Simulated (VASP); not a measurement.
**Al3SiNi: single point with PBE**

The system is Al3SiNi.

```xyz
10
Lattice="4.3871 0.0000 0.0000 -1.3984 4.2670 0.0000 -0.1994 -0.1132 8.6629" Properties=species:S:1:pos:R:3 pbc="T T T"
Al    0.3090    4.1128    2.0437
Al    3.3567   -0.0095    6.6974
Al   -0.3859    1.5505    2.6775
Al   -0.3869    2.5859    5.8190
Al    1.6688    0.9559    4.5206
Al    0.4539    2.5465    8.5901
Si    2.8183    1.3845    0.1679
Si    2.5543    3.5710    3.9031
Ni    1.8151    2.2066    2.2043
Ni    1.7433    1.8647    6.6909
```

```json
{
  "Program": "VASP 6.6.1",
  "Task": "single point",
  "Functional": "PBE",
  "Potentials or basis": "VASP PAW PBE potentials, release 64 (Al, Si, Ni)",
  "Cutoff": "600 eV",
  "k mesh": "4 × 4 × 2",
  "Occupations": "gaussian, width 0.1 eV",
  "Spin": "collinear spin, ferromagnetic start",
  "Starting moments": "[0.0, 0.0, 0.0, 0.0, 0.0, 0.0, 0.0, 0.0, 2.0, 2.0] μB"
}
```

```json
{"Pressure": "0.0 GPa", "Largest force": "0.029 eV/Å", "Band gap on the k mesh": "zero (filled and empty bands overlap)", "Net moment": "0.00 μB per cell", "Valence electrons inside the program's atomic spheres": "Al 0.79, 0.76, 0.80, 0.77; Si 1.63, 1.60; Ni 9.61, 9.50"}
```

Forces in eV/Å, atoms in the order of the input:
```
Al   0.004  0.012 -0.007
Al  -0.007  0.003  0.009
Al   0.008  0.022 -0.018
Al   0.004  0.009  0.010
Al  -0.005  0.000  0.006
Al   0.006 -0.012 -0.004
Si   0.000  0.008  0.011
Si   0.000 -0.015 -0.006
Ni   0.005 -0.018  0.021
Ni  -0.014 -0.009 -0.021
```

Stress tensor (GPa, compression positive):
```
 0.01  0.01  0.02
 0.01 -0.12  0.15
 0.02  0.15  0.11
```

Levels at points of the mesh, in eV from the Fermi level:
Spin up:
| k point | band 20 | band 21 | band 22 | band 23 | band 24 | band 25 | band 26 | band 27 |
| --- | --- | --- | --- | --- | --- | --- | --- | --- |
| (0.00, 0.00, 0.00) | -1.13 | -0.98 | -0.63 | -0.23 | -0.22 | 0.67 | 0.90 | 1.19 |
| (0.50, 0.00, 0.00) | -1.54 | -1.41 | -0.89 | 0.27 | 0.37 | 0.51 | 1.05 | 1.86 |
| (0.00, 0.50, 0.00) | -1.51 | -1.28 | -0.82 | 0.15 | 0.58 | 0.63 | 1.05 | 1.89 |
| (0.50, 0.50, 0.00) | -1.61 | -1.40 | -1.00 | -0.58 | -0.17 | 0.61 | 0.90 | 1.83 |
| (0.00, 0.00, 0.50) | -1.31 | -0.74 | -0.62 | -0.05 | 0.51 | 1.09 | 1.41 | 1.49 |
| (0.50, 0.00, 0.50) | -1.62 | -1.26 | -1.13 | 0.74 | 0.89 | 1.20 | 1.62 | 2.11 |
| (0.00, 0.50, 0.50) | -1.35 | -1.23 | -1.11 | 0.79 | 1.30 | 1.57 | 2.18 | 2.36 |
| (0.50, 0.50, 0.50) | -1.85 | -1.65 | -1.40 | -1.05 | -0.23 | -0.08 | 0.44 | 3.56 |
Spin down:
| k point | band 19 | band 20 | band 21 | band 22 | band 23 | band 24 | band 25 | band 26 | band 27 | band 28 |
| --- | --- | --- | --- | --- | --- | --- | --- | --- | --- | --- |
| (0.00, 0.00, 0.00) | -1.62 | -1.13 | -0.98 | -0.63 | -0.23 | -0.22 | 0.67 | 0.90 | 1.19 | 1.41 |
| (0.50, 0.00, 0.00) | -1.75 | -1.54 | -1.41 | -0.89 | 0.27 | 0.37 | 0.51 | 1.05 | 1.86 | 2.49 |
| (0.00, 0.50, 0.00) | -1.69 | -1.51 | -1.28 | -0.82 | 0.15 | 0.58 | 0.63 | 1.05 | 1.89 | 2.76 |
| (0.50, 0.50, 0.00) | -1.98 | -1.61 | -1.40 | -1.00 | -0.58 | -0.17 | 0.61 | 0.90 | 1.83 | 2.60 |
| (0.00, 0.00, 0.50) | -1.44 | -1.31 | -0.74 | -0.62 | -0.05 | 0.51 | 1.09 | 1.41 | 1.49 | 1.67 |
| (0.50, 0.00, 0.50) | -1.72 | -1.62 | -1.26 | -1.13 | 0.74 | 0.89 | 1.20 | 1.62 | 2.11 | 2.45 |
| (0.00, 0.50, 0.50) | -1.83 | -1.35 | -1.23 | -1.11 | 0.79 | 1.30 | 1.57 | 2.18 | 2.36 | 2.52 |
| (0.50, 0.50, 0.50) | -2.03 | -1.85 | -1.65 | -1.40 | -1.05 | -0.23 | -0.08 | 0.44 | 3.56 | 3.70 |

Run time: 17 min on 1 thread of AMD EPYC 7R13 (shared host), peak memory 0.46 GiB.

Caveat: the k points lie up to 0.38 Å⁻¹ apart; the starting moments collapsed, and a magnetic state may lie lower.
